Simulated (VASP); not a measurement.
Wanted: the native input for a VASP 6.6.1 run.

```
Task                   : single point
Functional             : r2SCAN
Potentials or basis    : VASP PAW PBE potentials, release 64 (Ta_pv, F)
Cutoff                 : 520 eV
k mesh                 : 14 × 14 × 6
Occupations            : gaussian, width 0.1 eV
Spin                   : no spin polarisation
Dipole correction      : no
Further INCAR settings : ALGO = Normal; EDIFF = 1e-06; NBANDS = 26
```

Crystal: TaF.

```
CELL_PARAMETERS angstrom
2.44678 -1.52957 0.00961
2.44678 1.52957 0.00961
-1.61315 0.00000 8.49506
ATOMIC_POSITIONS crystal
Ta 0.82287 0.82287 0.14011
Ta 0.17713 0.17713 0.85989
F 0.21913 0.21913 0.31031
F 0.78087 0.78087 0.68969
```

These files were run (other wordings do the same):

POSCAR

```
TaF
1.0
    2.4467812620     -1.5295745322      0.0096145578
    2.4467812620      1.5295745322      0.0096145578
   -1.6131464108      0.0000000000      8.4950623103
Ta F
2 2
Direct
    0.8228665415      0.8228665415      0.1401111059
    0.1771334585      0.1771334585      0.8598888941
    0.2191299256      0.2191299256      0.3103109909
    0.7808700744      0.7808700744      0.6896890091
```

INCAR.step1

```
SYSTEM = TaF
ALGO = Normal ; EDIFF = 1E-4
ENCUT = 520 ; GGA = PE
ISMEAR = 0 ; LASPH = .True.
LCHARG = .False. ; LREAL = .False.
LWAVE = .True. ; NBANDS = 26
NELM = 80 ; PREC = Accurate
SIGMA = 0.1
```

INCAR.step2

```
SYSTEM = TaF
ALGO = Normal ; EDIFF = 1E-6
ENCUT = 520 ; ISIF = 2
ISMEAR = 0 ; ISTART = 1
LASPH = .True. ; LCHARG = .False.
LMIXTAU = .True. ; LREAL = .False.
LWAVE = .False. ; METAGGA = R2SCAN
NBANDS = 26 ; NELM = 80
PREC = Accurate ; SIGMA = 0.1
```

KPOINTS

```
k-points
0
Gamma
  14 14 6
  0 0 0
```

Potentials or basis: VASP PAW PBE potentials, release 64 (Ta_pv, F).

Launch:

```sh
$ cat potpaw_PBE.64/Ta_pv/POTCAR potpaw_PBE.64/F/POTCAR > POTCAR
$ cp INCAR.step1 INCAR
$ mpirun -np 1 vasp_std > vasp.out
$ cp INCAR.step2 INCAR
$ mpirun -np 1 vasp_std > vasp.out
```

It gave:

```yaml
Pressure: -3.3 GPa
Largest_force: 0.252 eV/Å
Band_gap_on_the_k_mesh: zero (bands 18 and 19 overlap by 1.19 eV)
```

Caveat: the cell stands under tension; the PAW data sets were made with another functional, which shifts forces and pressure a little; spin-orbit coupling is left out, which moves the levels of the heavy elements.

It took 12 min on 1 thread of Intel(R) Xeon(R) Platinum 8488C (Sapphire Rapids) (shared host), peak memory 0.53 GiB.
